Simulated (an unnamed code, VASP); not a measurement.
# Two plane-wave programs on KCl

INCAR

```
PREC = Accurate ; ENCUT = 500
EDIFF = 1E-7 ; ISMEAR = 0
SIGMA = 0.02 ; LREAL = False
LASPH = True ; NELM = 120
ALGO = Normal ; ISIF = 3
LWAVE = False ; LCHARG = False
IBRION = 2 ; NSW = 100
EDIFFG = -0.002 ; GGA_COMPAT = False
NELMIN = 4
```

File KPOINTS:

```
Automatic mesh
0
Gamma
  6 6 6
```

The input POSCAR:

```
KCl
1.0
    0.0000000000      3.0390613406      3.0390613406
    3.0390613406      0.0000000000      3.0390613406
    3.0390613406      3.0390613406      0.0000000000
K Cl
1 1
Direct
    0.0000000000      0.0000000000      0.0000000000
    0.5000000000      0.5000000000      0.5000000000
```

Input for the unnamed code:

```yaml
crystal:
  lattice:
    - [0.0, 3.0390613406, 3.0390613406]
    - [3.0390613406, 0.0, 3.0390613406]
    - [3.0390613406, 3.0390613406, 0.0]
  atoms:
    - { symbol: K, position: [0.0, 0.0, 0.0] }
    - { symbol: Cl, position: [0.5, 0.5, 0.5] }
basis:
  ecutwfc: 420
kpoints:
  mp_grid: { grid: [6, 6, 6] }
hamiltonian:
  xc: lda
  pseudopotentials: { kind: paw, paw: { folder: soft_1 } }
scf:
  occupations: { method: gaussian, width: 0.02 }
output:
  forces: true
  stress: true
  eigenvalues: true
relax:
  adjacent_minimum: "off"
  f_tol: 0.002
  max_steps: 80
  cell: { stress_tol: 0.02 }
```

Alike in both runs: task relaxation of cell and atoms; functional LDA; k mesh 6 × 6 × 6; occupations gaussian, width 0.02 eV; no spin polarisation.

|  | VASP | unnamed code |
| --- | --- | --- |
| version | VASP 6.6.1 | unnamed code |
| potentials or method | VASP PAW LDA potentials, release 64 (K_sv, Cl), cutoff 500 eV | scalar-relativistic, plane waves, PAW |
| valence electrons in the cell | 16 | 16 |

|  | VASP | unnamed code | unnamed code less VASP |
| --- | --- | --- | --- |
| gap on the k mesh at the Fermi level, each at its own relaxed structure (eV) | 5.10 | 5.11 | +0.005 |
| relaxed volume (Å³/atom) | 28.12 | 28.07 | -0.057 |
| relaxed cell length with the largest relative difference (Å) | 4.301 | 4.298 | -0.0029 |

LDA's correlation is that of Perdew and Zunger in VASP and of Perdew and Wang (1992) in the unnamed code.

How long it took:

- unnamed code: 0.53 s of wall time on 4 threads of an Intel Xeon 6975P-C (Granite Rapids), started by `dft run input.yaml --threads 4 --pin off --max-ram 10240MiB --backend cpu --events-out ev --progress --plain --runs-dir out`.

Each time is that of a single run on a host shared with other jobs, which can slow it. The unnamed code's time covers its whole relaxation, of 2 steps. The unnamed code was a development build. These times show the scale of the cost.
